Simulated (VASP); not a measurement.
# K2Br (Fm-3m) in VASP: a series of runs, part 2 of 2

VASP 6.6.1.

### Step 3. Relaxation of cell and atoms, PBEsol

This run uses another cell than the first one, of 36.72 Å³/atom.

INCAR reads:

```
SYSTEM = K2Br
PREC = Accurate
ENCUT = 600
EDIFF = 1E-6
ISMEAR = 0
SIGMA = 0.1
LREAL = .FALSE.
LASPH = .TRUE.
NELM = 80
ALGO = Normal
ISIF = 3
LWAVE = .FALSE.
LCHARG = .FALSE.
GGA = PS
IBRION = 2
NSW = 80
EDIFFG = -0.01
```

KPOINTS reads:

```
Automatic mesh
0
G
  10 10 10
  0 0 0
```

POSCAR reads:

```
K2Br
1.0
    0.0000000000      3.8048468014      3.8048468014
    3.8048468014      0.0000000000      3.8048468014
    3.8048468014      3.8048468014      0.0000000000
K Br
2 1
Direct
    0.2500000000      0.2500000000      0.2500000000
    0.7500000000      0.7500000000      0.7500000000
    0.0000000000      0.0000000000      0.0000000000
```

Potentials or basis: VASP PAW PBE potentials, release 64 (K_sv, Br).

The run is started by

```console
$ cat potpaw_PBE.64/K_sv/POTCAR potpaw_PBE.64/Br/POTCAR > POTCAR
$ mpirun -np 1 vasp_std > vasp.out
```

OUTCAR:

```text
SYSTEM = K2Br
   PREC = Accurate
   ENCUT = 600
   EDIFF = 1E-6
   ISMEAR = 0
   LREAL = .FALSE.
   LASPH = .TRUE.
   NELM = 80
   ISIF = 3
   GGA = PS
   IBRION = 2
   NSW = 80
   EDIFFG = -0.01

 ion  position               nearest neighbor table
   1  0.250  0.250  0.250-   3 3.30   3 3.30   3 3.30   3 3.30   2 3.80   2 3.80   2 3.80   2 3.80
                             2 3.80   2 3.80
   2  0.750  0.750  0.750-   3 3.30   3 3.30   3 3.30   3 3.30   1 3.80   1 3.80   1 3.80   1 3.80
                             1 3.80   1 3.80
   3  0.000  0.000  0.000-   2 3.30   2 3.30   2 3.30   1 3.30   2 3.30   1 3.30   1 3.30   1 3.30

  LATTYP: Found a face centered cubic cell.
 ALAT       =     7.6096936028

  Lattice vectors:

 A1 = (   0.0000000000,   3.8048468014,   3.8048468014)
 A2 = (   3.8048468014,   0.0000000000,   3.8048468014)
 A3 = (   3.8048468014,   3.8048468014,   0.0000000000)

Analysis of symmetry for initial positions (statically):
=====================================================================
 Subroutine PRICEL returns:
 Original cell was already a primitive cell.

 Routine SETGRP: Setting up the symmetry group for a
 face centered cubic supercell.

 Subroutine GETGRP returns: Found 48 space group operations
 (whereof 48 operations were pure point group operations)
 out of a pool of 48 trial point group operations.

The static configuration has the point symmetry O_h .

Analysis of symmetry for dynamics (positions and initial velocities):
=====================================================================
 Subroutine PRICEL returns:
 Original cell was already a primitive cell.

 Routine SETGRP: Setting up the symmetry group for a
 face centered cubic supercell.

 Subroutine GETGRP returns: Found 48 space group operations
 (whereof 48 operations were pure point group operations)
 out of a pool of 48 trial point group operations.

The dynamic configuration has the point symmetry O_h .

 Subroutine INISYM returns: Found 48 space group operations
 (whereof 48 operations are pure point group operations),
 and found     1 'primitive' translations

----------------------------------------------------------------------------------------

                                     Primitive cell

  volume of cell :     110.1645

  direct lattice vectors                    reciprocal lattice vectors
     0.000000000  3.804846801  3.804846801    -0.131411336  0.131411336  0.131411336
     3.804846801  0.000000000  3.804846801     0.131411336 -0.131411336  0.131411336
     3.804846801  3.804846801  0.000000000     0.131411336  0.131411336 -0.131411336

  length of vectors
     5.380865949  5.380865949  5.380865949     0.227611110  0.227611110  0.227611110

  position of ions in fractional coordinates (direct lattice)
     0.250000000  0.250000000  0.250000000
     0.750000000  0.750000000  0.750000000
     0.000000000  0.000000000  0.000000000

  ion indices of the primitive-cell ions
   primitive index   ion index
                 1           1
                 2           2
                 3           3

----------------------------------------------------------------------------------------

 KPOINTS: Automatic mesh

Automatic generation of k-mesh.
 Grid dimensions read from file:
 generate k-points for:   10   10   10

[... 48 lines left out ...]
   dimension x,y,z NGX =    48 NGY =   48 NGZ =   48
   dimension x,y,z NGXF=    96 NGYF=   96 NGZF=   96
   ions per type =               2   1
   NGX,Y,Z   is equivalent  to a cutoff of  14.83, 14.83, 14.83 a.u.
   NGXF,Y,Z  is equivalent  to a cutoff of  29.66, 29.66, 29.66 a.u.
 SYSTEM =  K2Br
   PREC   = accura    normal or accurate (medium, high low for compatibility)
   ISTART =      0    job   : 0-new  1-cont  2-samecut
   ICHARG =      2    charge: 1-file 2-atom 10-const
   ISPIN  =      1    spin polarized calculation?
   LNONCOLLINEAR =      F non collinear calculations
   LSORBIT =      F    spin-orbit coupling
   LASPH  =      T    aspherical Exc in radial PAW
   ENCUT  =  600.0 eV  44.10 Ry    6.64 a.u.  10.75 10.75 10.75*2*pi/ulx,y,z
   NELM   =     80;   NELMIN=  2; NELMDL= -5     # of ELM steps
   EDIFF  = 0.1E-05   stopping-criterion for ELM
   LREAL  =      F    real-space projection
   EDIFFG = -.1E-01   stopping-criterion for IOM
   NSW    =     80    number of steps for IOM
   IBRION =      2    ionic relax: 0-MD 1-quasi-New 2-CG
   NFREE  =      1    steps in history (QN), initial steepest desc. (CG)
   ISIF   =      3    stress and relaxation
   ISYM   =      2    0-nonsym 1-usesym 2-fastsym
   POTIM  = 0.5000    time-step for ionic-motion
   TEBEG  =    0.0;   TEEND  =   0.0 temperature during run
   PSTRESS=    0.0 pullay stress
   NELECT =      25.0000    total number of electrons
   NUPDOWN=      -1.0000    fix difference up-down
   EMIN   =  10.00;   EMAX   =-10.00  energy-range for DOS
   EFERMI =   0.00;   METHOD = LEGACY
   ISMEAR =     0;   SIGMA  =   0.10  broadening in eV -4-tet -1-fermi 0-gaus
   EFERMI_NEDOS =   21; number of points for ismear=-14 and -15
   IALGO  =     38    algorithm
   IMIX   =      4    mixing-type and parameters
     AMIX     =   0.40;   BMIX     =  1.00
     AMIX_MAG =   1.60;   BMIX_MAG =  1.00
  volume/ion in A,a.u.               =      36.72       247.81
  Fermi-wavevector in a.u.,A,eV,Ry     =   0.998560  1.887005 13.566680  0.997123
  Thomas-Fermi vector in A             =   2.130792
   LORBIT       =      0    0 simple, 1 ext, 2 COOP (PROOUT), +10 PAW based schemes
   GGA     = PS    functional components
   LHFCALC =     F    Hartree Fock is set to
   AEXX    =    0.0000 exact exchange contribution
   IVDW    =     0    specifies the selected vdW correction
   LEPSILON=     F    determine dielectric tensor
   LRPA    =     F    only Hartree local field effects (RPA)
 conjugate gradient relaxation of ions
 non-spin polarized calculation
 Gauss-broadening in eV      SIGMA  =   0.10
  energy-cutoff  :      600.00
  volume of cell :      110.16
 maximum number of plane-waves:      3708
 NGX is ok and might be reduce to    48
   NGX = 21   NGY = 21   NGZ = 21

--------------------------------------- Ionic step        1  -------------------------------------------

 number of electron      25.0000000 magnetization

 Free energy of the ion-electron system (eV)
  ---------------------------------------------------
  ext. energy  EPLUGINS =         0.00000000
  ---------------------------------------------------
  free energy    TOTEN  =        -6.82090321 eV

  energy without entropy =       -6.80322210  energy(sigma->0) =       -6.81206265

------------------------ aborting loop because EDIFF is reached ----------------------------------------

  FORCE on cell =-STRESS in cart. coord.  units (eV):
  Direction    XX          YY          ZZ          XY          YZ          ZX
  --------------------------------------------------------------------------------------
  -------------------------------------------------------------------------------------
  Total        1.5667440      1.5667440      1.5667440     -0.0000000     -0.0000000      0.0000000
  in kB       22.7859477     22.7859477     22.7859477     -0.0000000     -0.0000000      0.0000000
  external PRESSURE =      22.7859477 kB  Pullay stress =       0.0000000 kB
[... 98 lines left out ...]
--------------------------------------- Ionic step        4  -------------------------------------------

 number of electron      25.0000001 magnetization

 Free energy of the ion-electron system (eV)
  ---------------------------------------------------
  ext. energy  EPLUGINS =         0.00000000
  ---------------------------------------------------
  free energy    TOTEN  =        -6.97818514 eV

  energy without entropy =       -6.96547018  energy(sigma->0) =       -6.97182766

 E-fermi :   1.7283     XC(G=0):  -6.8894

 val. band max:        1.7244625890   @ k =   0.5000   0.2000   0.1000
 cond. band min:       1.7340293054   @ k =   0.5000   0.4000   0.1000
 fundamental gap:      0.0095667165
 Fermi energy:         1.7282659935

 k-point     1 :       0.0000    0.0000    0.0000
  band No.  band energies     occupation
      1     -30.7732      2.00000
      2     -30.7474      2.00000
      3     -14.9012      2.00000
      4     -14.3656      2.00000
      5     -14.3656      2.00000
      6     -14.3656      2.00000
[... 433 lines left out ...]
      3     -15.0208      2.00000
      4     -14.3816      2.00000
      5     -14.3815      2.00000
      6     -14.2610      2.00000
[... 8 lines left out ...]
     15       3.5076      0.00000
     16       4.4848      0.00000

 [... further k-points ...]

------------------------ aborting loop because EDIFF is reached ----------------------------------------

  FORCE on cell =-STRESS in cart. coord.  units (eV):
  Direction    XX          YY          ZZ          XY          YZ          ZX
  --------------------------------------------------------------------------------------
  -------------------------------------------------------------------------------------
  Total        0.0129992      0.0129992      0.0129992      0.0000000      0.0000000     -0.0000000
  in kB        0.1531592      0.1531592      0.1531592      0.0000000      0.0000000     -0.0000000
  external PRESSURE =       0.1531592 kB  Pullay stress =       0.0000000 kB
[... 18 lines left out ...]
  FREE ENERGIE OF THE ION-ELECTRON SYSTEM (eV)
  ---------------------------------------------------
  free  energy   TOTEN  =        -6.9781851407 eV

  energy  without entropy=       -6.9654701839  energy(sigma->0) =       -6.97182766

 reached required accuracy - stopping structural energy minimisation
```

OSZICAR:

```text
N       E                     dE             d eps       ncg     rms          rms(c)
DAV:   1     0.181617240724E+03    0.18162E+03   -0.12090E+04  1504   0.148E+03
DAV:   2     0.696001441992E+01   -0.17466E+03   -0.17265E+03  1744   0.366E+02
[... 39 lines left out ...]
DAV:   1    -0.707197501523E+01   -0.96079E-01   -0.22963E+00  1504   0.143E+01    0.228E+00
DAV:   2    -0.699883037559E+01    0.73145E-01   -0.23013E-01  2272   0.405E+00    0.853E-01
DAV:   3    -0.697764109838E+01    0.21189E-01   -0.60962E-02  2720   0.185E+00    0.710E-01
DAV:   4    -0.697810254273E+01   -0.46144E-03   -0.28630E-03  2872   0.219E-01    0.294E-01
DAV:   5    -0.697819118004E+01   -0.88637E-04   -0.39810E-03  2824   0.349E-01    0.522E-02
DAV:   6    -0.697818497261E+01    0.62074E-05   -0.67671E-05  1952   0.676E-02    0.245E-02
DAV:   7    -0.697818514068E+01   -0.16807E-06   -0.40834E-06  2392   0.141E-02
   4 F= -.69781851E+01 E0= -.69718277E+01  d E =-.157282E+00
```

It took 10 min on 1 thread of Oxide Virtual Turin-like, shared host; peak memory 0.37 GiB.

What came out:

| Item | Value |
| --- | --- |
| Free energy | -6.9782 eV |
| Relaxed volume | 45.33 Å³/atom |
| Relaxed cell | a = 5.772 Å, b = 5.772 Å, c = 5.772 Å, α = 60.00°, β = 60.00°, γ = 60.00° |
| Space group after relaxing (to 0.1 Å) | Fm-3m (No. 225) |
| Energy gained by relaxing | 52.4 meV/atom |
| Ionic steps | 4 |
| Pressure after relaxing | 0.0 GPa |
| Band gap on the k mesh | zero (an odd number of electrons rules out a gap without spin polarisation) |

Step by step:
```tsv
step	energy change (eV)	largest force (eV/Å)	pressure (GPa)	volume (Å³)
1	0.0000	0.0000	2.28	110.16
2	-0.0935	0.0000	1.29	118.70
3	-0.1550	0.0000	0.20	132.79
4	-0.1573	0.0000	0.02	135.98
```

Final structure:
```
K Br
1.0
     0.00000    4.08148    4.08148
     4.08148    0.00000    4.08148
     4.08148    4.08148    0.00000
K Br
2 1
Direct
  0.25000 0.25000 0.25000
  0.75000 0.75000 0.75000
  0.00000 0.00000 0.00000
```

Caveat: the volume moved by over 15 % at a fixed basis, so the end points are rough; the PAW data sets were made with another functional, which shifts forces and pressure a little. Zero-point motion and thermal expansion aren't in these numbers.
